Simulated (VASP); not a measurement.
# Al16Co15 (a cell with a defect) in VASP: single point with PBE

Aim: the single point of Al16Co15 (a cell with a defect) with PBE.

Program: VASP 6.6.1. These are calculated values, not measurements. Logs are shortened: lines on timing, memory, paths and dates and some standing lists are left out, and cuts for length are marked.

## (1) The cell of the first run

The cell holds a defect, 31 atoms: a = 8.065 Å, b = 8.065 Å, c = 8.065 Å, α = 60.00°, β = 60.00°, γ = 60.00°.

## (2) Single point, PBE

INCAR reads:

```
ALGO = Normal ; EDIFF = 1E-6
ENCUT = 520 ; GGA = PE
GGA_COMPAT = False ; ISIF = 2
ISMEAR = 1 ; LASPH = True
LCHARG = False ; LREAL = Auto
LWAVE = False ; NBANDS = 112
NELM = 120 ; PREC = Accurate
SIGMA = 0.1
```

KPOINTS reads:

```
k-points
0
Gamma
  1 1 1
```

POSCAR reads:

```
Al16Co15
1.0
    0.0000000000      5.7030923000      5.7030923000
    5.7030923000      0.0000000000      5.7030923000
    5.7030923000      5.7030923000      0.0000000000
Al Co
16 15
Direct
    0.0024276304      0.0023534601     -0.0097745218
    0.2501331602      0.2487460180      0.2236924168
    0.0025651873      0.0024925951      0.5039230208
    0.2501228150      0.2487563633      0.7757534452
   -0.0040087901      0.5028860396      0.0000076274
    0.2530752483      0.7391322599      0.2534247079
   -0.0282958773      0.5271747049      0.5002289723
    0.2452955215      0.7589712339      0.7473955840
    0.5031637836     -0.0042858328      0.0000053480
    0.7399076287      0.2535833937      0.2527834768
    0.5238800887     -0.0250003844      0.5002215202
    0.7597465151      0.2458035792      0.7467533885
    0.4963860571      0.4963131142      0.0101026771
    0.7490901909      0.7497871812      0.2465768439
    0.4965253675      0.4964508465      0.4961276885
    0.7490884375      0.7497891100      0.7536435102
    0.1196930479      0.1195108661      0.1297323384
    0.2472513026      0.2516261222      0.4996159715
    0.3793671724      0.3791858673      0.8700578106
    0.1233091563      0.6259890796      0.1236075909
    0.3754533308      0.8724943834      0.3739744840
    0.1232992494      0.6261076995      0.6261085762
    0.3754681473      0.8723747115      0.8772026187
    0.6263850052      0.1234248830      0.1230429849
    0.8728888186      0.3755693205      0.3740273500
    0.6265048525      0.1234102418      0.6261671409
    0.8727703741      0.3755794028      0.8766372236
    0.6246491925      0.6245250493      0.1249441465
    0.8784286202      0.8801378684      0.3702550106
    0.6187406436      0.6204497164      0.6299431626
    0.8743544270      0.8742283550      0.8752400869
```

Potentials or basis: VASP PAW PBE potentials, release 64 (Al, Co).

Started as:

```console
> cat potpaw_PBE.64/Al/POTCAR potpaw_PBE.64/Co/POTCAR > POTCAR
> mpirun -np 1 vasp_gam > vasp.out
```

OUTCAR:

```text
EDIFF = 1E-6
   ENCUT = 520
   GGA = PE
   ISIF = 2
   ISMEAR = 1
   LASPH = True
   LREAL = Auto
   NELM = 120
   PREC = Accurate

 ion  position               nearest neighbor table
   1  0.002  0.002  0.990-  31 2.45  23 2.46  27 2.46  17 2.46  24 2.48  20 2.48  29 2.50  12 2.77
                             8 2.77   4 2.83  14 2.89  10 2.93   6 2.93
   2  0.250  0.249  0.224-  18 2.23  19 2.33  17 2.33  21 2.49  24 2.49  20 2.49  25 2.49   9 2.72
                             5 2.73  13 2.83   3 2.83  11 3.14   7 3.17
   3  0.003  0.002  0.504-  31 2.45  21 2.46  25 2.46  17 2.47  26 2.48  22 2.48  29 2.50  12 2.77
                             8 2.77   2 2.83  16 2.89  10 2.93   6 2.93
   4  0.250  0.249  0.776-  18 2.23  19 2.34  17 2.34  23 2.49  26 2.49  22 2.49  27 2.49   9 2.73
                             5 2.73  15 2.83   1 2.83  11 3.13   7 3.16
   5  0.996  0.503  0.000-  28 2.45  31 2.45  27 2.46  22 2.46  25 2.46  20 2.46  17 2.52  19 2.52
                             2 2.73   4 2.73  16 2.81  14 2.81  10 2.88   8 2.88
   6  0.253  0.739  0.253-  28 2.45  22 2.46  20 2.46  29 2.47  23 2.48  21 2.48  17 2.51  13 2.77
                            15 2.77   7 2.83   9 2.89   1 2.93   3 2.93
   7  0.972  0.527  0.500-  18 2.22  29 2.33  30 2.33  22 2.49  27 2.49  20 2.49  25 2.49  16 2.72
                            14 2.72   6 2.83  12 2.83   4 3.16   2 3.17
   8  0.245  0.759  0.747-  31 2.44  23 2.46  21 2.46  30 2.46  22 2.48  20 2.48  19 2.50   3 2.77
                             1 2.77  11 2.83   5 2.88  15 2.93  13 2.93
   9  0.503  0.996  0.000-  28 2.44  31 2.44  23 2.46  26 2.46  21 2.46  24 2.46  17 2.53  19 2.53
                             2 2.72   4 2.73  16 2.81  14 2.81   6 2.89  12 2.89
  10  0.740  0.254  0.253-  28 2.44  26 2.46  24 2.46  29 2.46  27 2.48  25 2.48  17 2.50  13 2.77
                            15 2.77  11 2.83   5 2.88   1 2.93   3 2.93
  11  0.524  0.975  0.500-  18 2.23  29 2.34  30 2.34  26 2.49  23 2.49  24 2.49  21 2.49  16 2.73
                            14 2.74  10 2.83   8 2.83   4 3.13   2 3.14
  12  0.760  0.246  0.747-  31 2.45  27 2.46  25 2.46  30 2.47  26 2.48  24 2.48  19 2.51   3 2.77
                             1 2.77   7 2.83   9 2.89  15 2.93  13 2.93
  13  0.496  0.496  0.010-  28 2.45  24 2.46  20 2.46  19 2.47  23 2.48  27 2.48  30 2.50   6 2.77
                            10 2.77   2 2.83  16 2.89   8 2.93  12 2.93
  14  0.749  0.750  0.247-  28 2.45  31 2.45  21 2.46  24 2.46  25 2.46  20 2.46  30 2.52  29 2.52
                             7 2.72  11 2.74   9 2.81   5 2.81  15 2.89   1 2.89
  15  0.497  0.496  0.496-  28 2.45  26 2.46  22 2.46  19 2.46  21 2.48  25 2.48  30 2.50   6 2.77
                            10 2.77   4 2.83  14 2.89   8 2.93  12 2.93
  16  0.749  0.750  0.754-  28 2.45  31 2.45  23 2.46  26 2.46  27 2.46  22 2.46  30 2.52  29 2.52
                             7 2.72  11 2.73   9 2.81   5 2.81  13 2.89   3 2.89
  17  0.120  0.120  0.130-   2 2.33   4 2.34   1 2.46   3 2.47  10 2.50   6 2.51   5 2.52   9 2.53
                            29 2.74  23 2.85  21 2.85  27 2.85  25 2.85  19 2.96
  18  0.247  0.252  0.500-   7 2.22   2 2.23   4 2.23  11 2.23
  19  0.379  0.379  0.870-   2 2.33   4 2.34  15 2.46  13 2.47   8 2.50  12 2.51   5 2.52   9 2.53
                            30 2.74  26 2.85  24 2.85  22 2.85  20 2.85  17 2.96
  20  0.123  0.626  0.124-   6 2.46  13 2.46   5 2.46  14 2.46   8 2.48   1 2.48   7 2.49   2 2.49
                            31 2.84  23 2.84  19 2.85  25 2.86  29 2.86
  21  0.375  0.872  0.374-   3 2.46   8 2.46  14 2.46   9 2.46  15 2.48   6 2.48   2 2.49  11 2.49
                            28 2.83  22 2.84  30 2.85  17 2.85  24 2.86
  22  0.123  0.626  0.626-   6 2.46  15 2.46   5 2.46  16 2.46   8 2.48   3 2.48   7 2.49   4 2.49
                            31 2.84  21 2.84  19 2.85  29 2.86  27 2.86
  23  0.375  0.872  0.877-   1 2.46   8 2.46  16 2.46   9 2.46  13 2.48   6 2.48   4 2.49  11 2.49
                            28 2.83  20 2.84  30 2.85  17 2.85  26 2.86
  24  0.626  0.123  0.123-  13 2.46  10 2.46  14 2.46   9 2.46   1 2.48  12 2.48   2 2.49  11 2.49
                            31 2.83  27 2.84  29 2.85  19 2.85  21 2.86
  25  0.873  0.376  0.374-  12 2.46   3 2.46   5 2.46  14 2.46  10 2.48  15 2.48   7 2.49   2 2.49
                            28 2.84  26 2.84  17 2.85  20 2.86  30 2.86
  26  0.627  0.123  0.626-  15 2.46  10 2.46  16 2.46   9 2.46   3 2.48  12 2.48   4 2.49  11 2.49
                            31 2.83  25 2.84  29 2.85  19 2.85  23 2.86
  27  0.873  0.376  0.877-  12 2.46   1 2.46   5 2.46  16 2.46  10 2.48  13 2.48   7 2.49   4 2.49
                            28 2.84  24 2.84  17 2.85  30 2.86  22 2.86
  28  0.625  0.625  0.125-  10 2.44   9 2.44  15 2.45  16 2.45  14 2.45   5 2.45  13 2.45   6 2.45
                            23 2.83  21 2.83  27 2.84  25 2.84  31 2.85
  29  0.878  0.880  0.370-   7 2.33  11 2.34  10 2.46   6 2.47   1 2.50   3 2.50  14 2.52  16 2.52
                            17 2.74  26 2.85  24 2.85  22 2.86  20 2.86  30 2.96
  30  0.619  0.620  0.630-   7 2.33  11 2.34   8 2.46  12 2.47  15 2.50  13 2.50  14 2.52  16 2.52
                            19 2.74  23 2.85  21 2.85  27 2.86  25 2.86  29 2.96
  31  0.874  0.874  0.875-   8 2.44   9 2.44   1 2.45  16 2.45  14 2.45   5 2.45   3 2.45  12 2.45
                            26 2.83  24 2.83  22 2.84  20 2.84  28 2.85

  LATTYP: Found a face centered cubic cell.
 ALAT       =    11.4061846000

  Lattice vectors:

 A1 = (   0.0000000000,   5.7030923000,   5.7030923000)
 A2 = (   5.7030923000,   0.0000000000,   5.7030923000)
 A3 = (   5.7030923000,   5.7030923000,   0.0000000000)

Analysis of symmetry for initial positions (statically):
[... 137 lines left out ...]

 Found      1 irreducible k-points:

 Following reciprocal coordinates:
            Coordinates               Weight
  0.000000  0.000000  0.000000      1.000000
   k-points           NKPTS =      1   k-points in BZ     NKDIM =      1   number of bands    NBANDS=    112
   number of dos      NEDOS =    301   number of ions     NIONS =     31
   total plane-waves  NPLWV = 216000
   dimension x,y,z NGX =    60 NGY =   60 NGZ =   60
   dimension x,y,z NGXF=   120 NGYF=  120 NGZF=  120
   ions per type =              16  15
   NGX,Y,Z   is equivalent  to a cutoff of  12.37, 12.37, 12.37 a.u.
   NGXF,Y,Z  is equivalent  to a cutoff of  24.73, 24.73, 24.73 a.u.
 SYSTEM =  unknown system
   PREC   = accura    normal or accurate (medium, high low for compatibility)
   ISTART =      0    job   : 0-new  1-cont  2-samecut
   ICHARG =      2    charge: 1-file 2-atom 10-const
   ISPIN  =      1    spin polarized calculation?
   LNONCOLLINEAR =      F non collinear calculations
   LSORBIT =      F    spin-orbit coupling
   LASPH  =      T    aspherical Exc in radial PAW
   ENCUT  =  520.0 eV  38.22 Ry    6.18 a.u.  15.00 15.00 15.00*2*pi/ulx,y,z
   NELM   =    120;   NELMIN=  2; NELMDL= -5     # of ELM steps
   EDIFF  = 0.1E-05   stopping-criterion for ELM
   LREAL  =      T    real-space projection
   EDIFFG = 0.1E-04   stopping-criterion for IOM
   NSW    =      0    number of steps for IOM
   IBRION =     -1    ionic relax: 0-MD 1-quasi-New 2-CG
   NFREE  =      0    steps in history (QN), initial steepest desc. (CG)
   ISIF   =      2    stress and relaxation
   ISYM   =      2    0-nonsym 1-usesym 2-fastsym
   POTIM  = 0.5000    time-step for ionic-motion
   TEBEG  =    0.0;   TEEND  =   0.0 temperature during run
   PSTRESS=    0.0 pullay stress
   NELECT =     183.0000    total number of electrons
   NUPDOWN=      -1.0000    fix difference up-down
   EMIN   =  10.00;   EMAX   =-10.00  energy-range for DOS
   EFERMI =   0.00;   METHOD = LEGACY
   ISMEAR =     1;   SIGMA  =   0.10  broadening in eV -4-tet -1-fermi 0-gaus
   EFERMI_NEDOS =   21; number of points for ismear=-14 and -15
   IALGO  =     38    algorithm
   IMIX   =      4    mixing-type and parameters
     AMIX     =   0.40;   BMIX     =  1.00
     AMIX_MAG =   1.60;   BMIX_MAG =  1.00
  volume/ion in A,a.u.               =      11.97        80.76
  Fermi-wavevector in a.u.,A,eV,Ry     =   1.293515  2.444389 22.765010  1.673181
  Thomas-Fermi vector in A             =   2.425156
   LORBIT       =      0    0 simple, 1 ext, 2 COOP (PROOUT), +10 PAW based schemes
   GGA     = PE    functional components
   LHFCALC =     F    Hartree Fock is set to
   AEXX    =    0.0000 exact exchange contribution
   IVDW    =     0    specifies the selected vdW correction
   LEPSILON=     F    determine dielectric tensor
   LRPA    =     F    only Hartree local field effects (RPA)
 non-spin polarized calculation
 Methfessel and Paxton  Order N= 1 SIGMA  =   0.10
  energy-cutoff  :      520.00
  volume of cell :      370.99
 maximum number of plane-waves:      4921
 NGX is ok and might be reduce to    60

 number of electron     183.0000009 magnetization

 Free energy of the ion-electron system (eV)
  ---------------------------------------------------
  ext. energy  EPLUGINS =         0.00000000
  ---------------------------------------------------
  free energy    TOTEN  =      -183.20689446 eV

  energy without entropy =     -183.10586475  energy(sigma->0) =     -183.17321789

 E-fermi :   9.9056     XC(G=0): -12.0425

 val. band max:        9.8988108567   @ k =   0.0000   0.0000   0.0000
 cond. band min:      10.2220856209   @ k =   0.0000   0.0000   0.0000
 fundamental gap:      0.3232747641
 Fermi energy:         9.9055899358

 k-point     1 :       0.0000    0.0000    0.0000
  band No.  band energies     occupation
      1      -0.7994      2.00000
      2       2.0961      2.00000
      3       2.4371      2.00000
      4       2.4375      2.00000
      5       2.5321      2.00000
      6       2.5323      2.00000
[... 95 lines left out ...]
    102      12.6433      0.00000
    103      12.7420      0.00000
 [bands above 103 left out]

------------------------ aborting loop because EDIFF is reached ----------------------------------------

  FORCE on cell =-STRESS in cart. coord.  units (eV):
  Direction    XX          YY          ZZ          XY          YZ          ZX
  --------------------------------------------------------------------------------------
  -------------------------------------------------------------------------------------
  Total        2.1279815      2.1232648     -7.5904341     -0.0043242      0.0000000      0.0000000
  in kB        9.1900366      9.1696666    -32.7805323     -0.0186749      0.0000000      0.0000000
  external PRESSURE =      -4.8069430 kB  Pullay stress =       0.0000000 kB

 VOLUME and BASIS-vectors are now :
 -----------------------------------------------------------------------------
  energy-cutoff  :      520.00
  volume of cell :      370.99
      direct lattice vectors                 reciprocal lattice vectors
     0.000000000  5.703092300  5.703092300    -0.087671736  0.087671736  0.087671736
     5.703092300  0.000000000  5.703092300     0.087671736 -0.087671736  0.087671736
     5.703092300  5.703092300  0.000000000     0.087671736  0.087671736 -0.087671736

 POSITION                                       TOTAL-FORCE (eV/Angst)
 -----------------------------------------------------------------------------------
      5.66077      5.66119      0.02727         0.005748      0.006914     -0.010061
      2.69436      2.70227      2.84515         0.023324     -0.018516      0.000000
      2.88813      2.88855      0.02884        -0.009686     -0.008976     -0.016074
      5.84287      5.85067      2.84515         0.025405     -0.014440      0.000000
      2.86805      5.68027      8.54824         0.005930     -0.003580      0.000000
      5.66064      2.88862      5.65865         0.010950     -0.009124      0.022445
[... 23 lines left out ...]
      7.13111      7.12136      7.06722         0.000801      0.000298     -0.006945
      9.97738      9.97810      9.97233         0.001444     -0.002507      0.009181
 -----------------------------------------------------------------------------------
    total drift:                                0.005490     -0.002537      0.000756

  FREE ENERGIE OF THE ION-ELECTRON SYSTEM (eV)
  ---------------------------------------------------
  free  energy   TOTEN  =      -183.2068944596 eV

  energy  without entropy=     -183.1058647471  energy(sigma->0) =     -183.17321789
```

Wall time 4 min (1 thread of Intel Xeon 8481C, shared host); peak memory 0.47 GiB.

Results:

```yaml
Free_energy: -183.2069 eV
Pressure: -0.5 GPa
Largest_force: 0.039 eV/Å
Band_gap_on_the_k_mesh: zero (an odd number of electrons rules out a gap without spin polarisation)
```

Forces on the atoms (eV/Å):
```
Al   0.006  0.007 -0.010
Al   0.023 -0.019  0.000
Al  -0.010 -0.009 -0.016
Al   0.025 -0.014  0.000
Al   0.006 -0.004  0.000
Al   0.011 -0.009  0.022
Al  -0.031  0.024  0.000
Al  -0.004  0.006 -0.004
Al  -0.002  0.004  0.000
Al  -0.004  0.006  0.004
Al  -0.018  0.013  0.000
Al   0.011 -0.009 -0.022
Al  -0.010 -0.009  0.016
Al  -0.012 -0.003  0.000
Al   0.006  0.007  0.010
Al   0.003  0.013  0.000
Co  -0.003  0.003 -0.004
Co  -0.009  0.011  0.000
Co  -0.003  0.003  0.004
Co  -0.002 -0.002 -0.003
Co   0.007  0.001 -0.002
Co   0.000  0.002 -0.002
Co  -0.001 -0.010 -0.003
Co   0.007  0.001  0.002
Co  -0.002 -0.002  0.003
Co  -0.001 -0.010  0.003
Co   0.000  0.002  0.002
Co   0.001 -0.003 -0.009
Co   0.001  0.000  0.007
Co   0.001  0.000 -0.007
Co   0.001 -0.003  0.009
```

Stress tensor (GPa, compression positive):
```
 0.92  0.00  0.00
 0.00  0.92  0.00
 0.00  0.00 -3.28
```

Caveat: the k points lie up to 0.95 Å⁻¹ apart, too coarse for converged energies and pressures of a metal; the run has no spin polarisation. Spin polarisation is off, so any magnetic state and its effect on volume and gap are missing.

The gap in the log of VASP goes by the Fermi energy; the results here count the filled bands.